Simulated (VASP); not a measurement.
Here is a VASP 6.6.1 calculation.

File INCAR:

```
PREC = Accurate
ENCUT = 400
EDIFF = 1E-8
ISMEAR = -1
SIGMA = 0.03
LREAL = F
LASPH = T
NELM = 120
ALGO = Normal
ISIF = 2
LWAVE = F
LCHARG = F
GGA = PS
LEFG = T
NBANDS = 18
GGA_COMPAT = F
```

File KPOINTS:

```
regular mesh
0
Gamma
  14 14 8
```

The input POSCAR:

```
Au
1.0
    2.8999984104      0.0000000000      0.0000000000
   -1.4499992052      2.5114722944      0.0000000000
    0.0000000000      0.0000000000      4.7824000000
Au
2
Direct
    0.3333333333      0.6666666667      0.7500000000
    0.6666666667      0.3333333333      0.2500000000
```

Potentials or basis: VASP PAW PBE potentials, release 64 (Au).

Run with:

```sh
$ cat potpaw_PBE.64/Au/POTCAR > POTCAR
$ mpirun -np 1 vasp_std > vasp.out
```

**Question.** Estimate the pressure.

**Answer.** -3.8 GPa.

**Question.** Predict the band gap on the k mesh.

**Answer.** Zero (bands 11 and 12 overlap by 6.35 eV).

Stress tensor (GPa, compression positive):
```
-4.20  0.00  0.00
 0.00 -4.20  0.00
 0.00  0.00 -3.05
```

Caveat: the cell differs from its parent crystal (zz strain of -2 %); the cell stands under tension; without QUAD_EFG the Cq values of the log hold for a quadrupole moment of 1 mb, not for the nuclei; the PAW data sets were made with another functional, which shifts forces and pressure a little; spin-orbit coupling is left out, which moves the levels of the heavy elements.

The VASP run behind this (2 atoms in its input) needed 57 s of wall time on one MPI rank of Intel Xeon 8481C. The host was shared with other jobs.
